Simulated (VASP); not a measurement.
# Cu16CO in VASP: single point with PBE

Aim: the single point of Cu16CO with PBE.

Program: VASP 6.6.1. These are calculated values, not measurements. Logs are shortened: lines on timing, memory, paths and dates and some standing lists are left out, and cuts for length are marked.

## Step 1: The cell of the first run

The cell holds a slab with vacuum, 18 atoms: a = 5.112 Å, b = 5.112 Å, c = 24.261 Å, α = 90.00°, β = 90.00°, γ = 60.00°.

## Step 2: Single point, PBE

Input file INCAR:

```
PREC     = Accurate       # precision mode
ENCUT    = 520            # plane-wave cutoff, eV
EDIFF    = 1E-6           # SCF threshold, eV
ISMEAR   = 0              # smearing method
SIGMA    = 0.1            # smearing width, eV
LREAL    = Auto         
LASPH    = T              # aspherical terms in the spheres
NELM     = 60             # most SCF steps
ALGO     = Normal         # electronic algorithm
ISIF     = 2              # what is computed and relaxed
LWAVE    = F              # write WAVECAR
LCHARG   = F              # write CHGCAR
LDIPOL   = T            
IDIPOL   = 3            
DIPOL    = 0.5 0.5 0.526
GGA      = PE             # functional
NBANDS   = 108            # bands
```

Input file KPOINTS:

```
Automatic mesh
0
Gamma
  6 6 1
```

Input file POSCAR:

```
Cu16CO
1.0
    5.1123820280      0.0000000000      0.0000000000
    2.5561910140      4.4274527101      0.0000000000
    0.0000000000      0.0000000000     24.2613636694
Cu C O
16 1 1
Direct
    0.0000000000      0.0000000000      0.3709601868
    0.5000000000      0.0000000000      0.3709601868
    0.0000000000      0.5000000000      0.3709601868
    0.5000000000      0.5000000000      0.3709601868
    0.1666666667      0.1666666667      0.4569867289
    0.6666666667      0.1666666667      0.4569867289
    0.1666666667      0.6666666667      0.4569867289
    0.6666666667      0.6666666667      0.4569867289
   -0.1646410810      0.3292821619      0.5427772014
    0.3333333333      0.3333333333      0.5418486865
   -0.1646410810      0.8353589190      0.5427772014
    0.3292821619      0.8353589190      0.5427772014
    0.0000000000      0.0000000000      0.6330498033
    0.4996246542      0.0007506916      0.6261359534
    0.0007506916      0.4996246542      0.6261359534
    0.4996246542      0.4996246542      0.6261359534
    0.0000000000      0.0000000000      0.7093432441
    0.0000000000      0.0000000000      0.7567059172
```

Potentials or basis: VASP PAW PBE potentials, release 64 (Cu, C, O).

The run is started by

```
$ cat potpaw_PBE.64/Cu/POTCAR potpaw_PBE.64/C/POTCAR potpaw_PBE.64/O/POTCAR > POTCAR
$ mpirun -np 1 vasp_std > vasp.out
```

OUTCAR:

```text
PREC = Accurate
   ENCUT = 520
   EDIFF = 1E-6
   ISMEAR = 0
   LREAL = Auto
   LASPH = T
   NELM = 60
   ISIF = 2
   GGA = PE

 ion  position               nearest neighbor table
   1  0.000  0.000  0.371-   6 2.56   7 2.56   2 2.56   2 2.56   3 2.56   4 2.56   3 2.56   4 2.56
                             5 2.56
   2  0.500  0.000  0.371-   5 2.56   8 2.56   1 2.56   1 2.56   3 2.56   4 2.56   4 2.56   3 2.56
                             6 2.56
   3  0.000  0.500  0.371-   8 2.56   5 2.56   4 2.56   4 2.56   1 2.56   2 2.56   2 2.56   1 2.56
                             7 2.56
   4  0.500  0.500  0.371-   7 2.56   6 2.56   3 2.56   3 2.56   1 2.56   2 2.56   1 2.56   2 2.56
                             8 2.56
   5  0.167  0.167  0.457-  10 2.53   9 2.55  12 2.55   2 2.56   3 2.56   6 2.56   6 2.56   7 2.56
                             8 2.56   7 2.56   8 2.56   1 2.56
   6  0.667  0.167  0.457-  10 2.53   9 2.55  11 2.55   1 2.56   4 2.56   5 2.56   5 2.56   7 2.56
                             8 2.56   8 2.56   7 2.56   2 2.56
   7  0.167  0.667  0.457-  10 2.53  12 2.55  11 2.55   4 2.56   1 2.56   8 2.56   8 2.56   5 2.56
                             6 2.56   6 2.56   5 2.56   3 2.56
   8  0.667  0.667  0.457-   3 2.56   2 2.56   7 2.56   7 2.56   5 2.56   6 2.56   5 2.56   6 2.56
                             4 2.56  11 2.56  12 2.56   9 2.56
   9  0.835  0.329  0.543-  16 2.51  15 2.51  11 2.53  12 2.53   6 2.55   5 2.55  10 2.56  10 2.56
                             8 2.56  12 2.59  11 2.59  13 2.63
  10  0.333  0.333  0.542-  15 2.52  14 2.52  16 2.52   5 2.53   6 2.53   7 2.53   9 2.56   9 2.56
                            12 2.56  11 2.56  11 2.56  12 2.56
  11  0.835  0.835  0.543-  14 2.51  15 2.51  12 2.53   9 2.53   7 2.55   6 2.55  10 2.56  10 2.56
                             8 2.56  12 2.59   9 2.59  13 2.63
  12  0.329  0.835  0.543-  16 2.51  14 2.51  11 2.53   9 2.53   7 2.55   5 2.55  10 2.56  10 2.56
                             8 2.56  11 2.59   9 2.59  13 2.63
  13  0.000  0.000  0.633-  17 1.85  14 2.56  14 2.56  15 2.56  16 2.56  16 2.56  15 2.56  12 2.63
                             9 2.63  11 2.63
  14  0.500  0.001  0.626-  11 2.51  12 2.51  10 2.52  15 2.55  16 2.55  13 2.56  13 2.56  15 2.56
                            16 2.56
  15  0.001  0.500  0.626-  11 2.51   9 2.51  10 2.52  16 2.55  14 2.55  13 2.56  13 2.56  16 2.56
                            14 2.56
  16  0.500  0.500  0.626-   9 2.51  12 2.51  10 2.52  15 2.55  14 2.55  13 2.56  13 2.56  15 2.56
                            14 2.56
  17  0.000  0.000  0.709-  18 1.15  13 1.85
  18  0.000  0.000  0.757-  17 1.15

  LATTYP: Found a hexagonal cell.
 ALAT       =     5.1123820280
 C/A-ratio  =     4.7456085121

  Lattice vectors:

 A1 = (  -2.5561910140,  -4.4274527101,   0.0000000000)
 A2 = (   5.1123820280,   0.0000000000,   0.0000000000)
 A3 = (   0.0000000000,   0.0000000000,  24.2613636694)

Analysis of symmetry for initial positions (statically):
=====================================================================
 Subroutine PRICEL returns:
 Original cell was already a primitive cell.

 Routine SETGRP: Setting up the symmetry group for a
 hexagonal supercell.

 Subroutine GETGRP returns: Found  6 space group operations
 (whereof  6 operations were pure point group operations)
 out of a pool of 24 trial point group operations.

The static configuration has the point symmetry C_3v.

Analysis of symmetry for dynamics (positions and initial velocities):
=====================================================================
 Subroutine PRICEL returns:
 Original cell was already a primitive cell.

 Routine SETGRP: Setting up the symmetry group for a
 hexagonal supercell.

 Subroutine GETGRP returns: Found  6 space group operations
 (whereof  6 operations were pure point group operations)
 out of a pool of 24 trial point group operations.

The dynamic configuration has the point symmetry C_3v.

 Subroutine INISYM returns: Found  6 space group operations
 (whereof  6 operations are pure point group operations),
 and found     1 'primitive' translations

----------------------------------------------------------------------------------------

                                     Primitive cell

  volume of cell :     549.1518

  direct lattice vectors                    reciprocal lattice vectors
     5.112382028  0.000000000  0.000000000     0.195603536 -0.112931754  0.000000000
     2.556191014  4.427452710  0.000000000     0.000000000  0.225863508  0.000000000
     0.000000000  0.000000000 24.261363669     0.000000000  0.000000000  0.041217799

  length of vectors
[... 58 lines left out ...]
  Length of vectors
     0.037643918  0.037643918  0.041217799

  Shift w.r.t. Gamma in fractional coordinates (k-lattice)
     0.000000000  0.000000000  0.000000000

 Subroutine IBZKPT returns following result:
 ===========================================

 Found      7 irreducible k-points:

 Following reciprocal coordinates:
            Coordinates               Weight
  0.000000  0.000000  0.000000      1.000000
  0.166667  0.000000  0.000000      6.000000
  0.333333 -0.000000  0.000000      6.000000
  0.500000 -0.000000  0.000000      3.000000
  0.333333  0.166667  0.000000      6.000000
  0.500000  0.166667  0.000000     12.000000
 -0.333333  0.333333  0.000000      2.000000
   k-points           NKPTS =      7   k-points in BZ     NKDIM =      7   number of bands    NBANDS=    108
   number of dos      NEDOS =    301   number of ions     NIONS =     18
   total plane-waves  NPLWV = 288000
   dimension x,y,z NGX =    40 NGY =   40 NGZ =  180
   dimension x,y,z NGXF=    80 NGYF=   80 NGZF=  360
   ions per type =              16   1   1
   NGX,Y,Z   is equivalent  to a cutoff of  13.01, 13.01, 12.33 a.u.
   NGXF,Y,Z  is equivalent  to a cutoff of  26.01, 26.01, 24.67 a.u.
 SYSTEM =  unknown system
   PREC   = accura    normal or accurate (medium, high low for compatibility)
   ISTART =      0    job   : 0-new  1-cont  2-samecut
   ICHARG =      2    charge: 1-file 2-atom 10-const
   ISPIN  =      1    spin polarized calculation?
   LNONCOLLINEAR =      F non collinear calculations
   LSORBIT =      F    spin-orbit coupling
   LASPH  =      T    aspherical Exc in radial PAW
   ENCUT  =  520.0 eV  38.22 Ry    6.18 a.u.   9.51  9.51 45.11*2*pi/ulx,y,z
   NELM   =     60;   NELMIN=  2; NELMDL= -5     # of ELM steps
   EDIFF  = 0.1E-05   stopping-criterion for ELM
   LREAL  =      T    real-space projection
   EDIFFG = 0.1E-04   stopping-criterion for IOM
   NSW    =      0    number of steps for IOM
   IBRION =     -1    ionic relax: 0-MD 1-quasi-New 2-CG
   NFREE  =      0    steps in history (QN), initial steepest desc. (CG)
   ISIF   =      2    stress and relaxation
   ISYM   =      2    0-nonsym 1-usesym 2-fastsym
   POTIM  = 0.5000    time-step for ionic-motion
   TEBEG  =    0.0;   TEEND  =   0.0 temperature during run
   PSTRESS=    0.0 pullay stress
   NELECT =     186.0000    total number of electrons
   NUPDOWN=      -1.0000    fix difference up-down
   EMIN   =  10.00;   EMAX   =-10.00  energy-range for DOS
   EFERMI =   0.00;   METHOD = LEGACY
   ISMEAR =     0;   SIGMA  =   0.10  broadening in eV -4-tet -1-fermi 0-gaus
   EFERMI_NEDOS =   21; number of points for ismear=-14 and -15
   IALGO  =     38    algorithm
   IMIX   =      4    mixing-type and parameters
     AMIX     =   0.40;   BMIX     =  1.00
     AMIX_MAG =   1.60;   BMIX_MAG =  1.00
  volume/ion in A,a.u.               =      30.51       205.88
  Fermi-wavevector in a.u.,A,eV,Ry     =   1.141165  2.156489 17.718281  1.302257
  Thomas-Fermi vector in A             =   2.277865
   LORBIT       =      0    0 simple, 1 ext, 2 COOP (PROOUT), +10 PAW based schemes
   GGA     = PE    functional components
   LHFCALC =     F    Hartree Fock is set to
   AEXX    =    0.0000 exact exchange contribution
   IVDW    =     0    specifies the selected vdW correction
   LEPSILON=     F    determine dielectric tensor
   LRPA    =     F    only Hartree local field effects (RPA)
 non-spin polarized calculation
 Gauss-broadening in eV      SIGMA  =   0.10
  energy-cutoff  :      520.00
  volume of cell :      549.15
 maximum number of plane-waves:     14839
 NGX is ok and might be reduce to    40

 dipolmoment           0.000000      0.000000      0.247304 electrons x Angstroem

 number of electron     186.0000027 magnetization

 dipolmoment           0.000000      0.000000     -0.011511 electrons x Angstroem

 Free energy of the ion-electron system (eV)
  ---------------------------------------------------
  ext. energy  EPLUGINS =         0.00000000
  ---------------------------------------------------
  free energy    TOTEN  =       -71.48707010 eV

  energy without entropy =      -71.47971760  energy(sigma->0) =      -71.48339385

 E-fermi :  -0.1360     XC(G=0):  -5.5524

 val. band max:       -0.2151210908   @ k =   0.3333   0.1667   0.0000
 cond. band min:       0.1004975604   @ k =   0.5000   0.1667   0.0000
 fundamental gap:      0.3156186512
 Fermi energy:        -0.1360273220

 k-point     1 :       0.0000    0.0000    0.0000
  band No.  band energies     occupation
      1     -24.8026      2.00000
      2     -10.1902      2.00000
      3      -9.0266      2.00000
      4      -8.0429      2.00000
      5      -7.4302      2.00000
      6      -7.4302      2.00000
[... 745 lines left out ...]
    104       3.8807      0.00000
    105       4.3513      0.00000
 [bands above 105 left out]

------------------------ aborting loop because EDIFF is reached ----------------------------------------

 vacuum level on the upper side and lower side of the slab       (xc-potential included)        -0.218        -0.137

  FORCE on cell =-STRESS in cart. coord.  units (eV):
  Direction    XX          YY          ZZ          XY          YZ          ZX
  --------------------------------------------------------------------------------------
  -------------------------------------------------------------------------------------
  Total       -0.6029548     -0.6029548      1.2251780     -0.0000000     -0.0000000     -0.0000000
  in kB       -1.7591500     -1.7591500      3.5745169     -0.0000000     -0.0000000     -0.0000000
  external PRESSURE =       0.0187389 kB  Pullay stress =       0.0000000 kB

 VOLUME and BASIS-vectors are now :
 -----------------------------------------------------------------------------
  energy-cutoff  :      520.00
  volume of cell :      549.15
      direct lattice vectors                 reciprocal lattice vectors
     5.112382028  0.000000000  0.000000000     0.195603536 -0.112931754  0.000000000
     2.556191014  4.427452710  0.000000000     0.000000000  0.225863508  0.000000000
     0.000000000  0.000000000 24.261363669     0.000000000  0.000000000  0.041217799

 POSITION                                       TOTAL-FORCE (eV/Angst)
 -----------------------------------------------------------------------------------
      0.00000      0.00000      9.00000         0.000000      0.000000      0.041104
      2.55619      0.00000      9.00000        -0.000000      0.022723     -0.018472
      1.27810      2.21373      9.00000         0.019679     -0.011362     -0.018472
      3.83429      2.21373      9.00000        -0.019679     -0.011362     -0.018472
      1.27810      0.73791     11.08712         0.009229      0.005328     -0.053219
      3.83429      0.73791     11.08712        -0.009229      0.005328     -0.053219
[... 10 lines left out ...]
      0.00000      0.00000     17.20963         0.000000     -0.000000     -0.802061
      0.00000      0.00000     18.35872         0.000000      0.000000      0.856671
 -----------------------------------------------------------------------------------
    total drift:                                0.000003      0.000002     -0.006246

  FREE ENERGIE OF THE ION-ELECTRON SYSTEM (eV)
  ---------------------------------------------------
  free  energy   TOTEN  =       -71.4870701002 eV

  energy  without entropy=      -71.4797175976  energy(sigma->0) =      -71.48339385

 vacuum level on the upper side and lower side of the slab         4.429         4.518
```

It took 36 min on 1 thread of AMD EPYC 7R43 (Zen 3), shared host; peak memory 0.7 GiB.

Results:

| Quantity | Value |
| --- | --- |
| Free energy | -71.4871 eV |
| Largest force | 0.857 eV/Å |
| Band gap on the k mesh | zero (bands 93 and 94 overlap by 0.68 eV) |

Forces on the atoms (eV/Å):
```
Cu   0.000  0.000  0.041
Cu   0.000  0.023 -0.018
Cu   0.020 -0.011 -0.018
Cu  -0.020 -0.011 -0.018
Cu   0.009  0.005 -0.053
Cu  -0.009  0.005 -0.053
Cu   0.000 -0.011 -0.053
Cu   0.000  0.000  0.108
Cu   0.000 -0.002  0.004
Cu   0.000  0.000  0.007
Cu   0.001  0.001  0.004
Cu  -0.001  0.001  0.004
Cu   0.000  0.000 -0.048
Cu   0.000 -0.002  0.014
Cu  -0.001  0.001  0.014
Cu   0.001  0.001  0.014
C    0.000  0.000 -0.802
O    0.000  0.000  0.857
```

With open d or f shells a metallic result of PBE can be an artefact of self-interaction; +U or a hybrid may open a gap.

The gap in the log of VASP goes by the Fermi energy; the results here count the filled bands.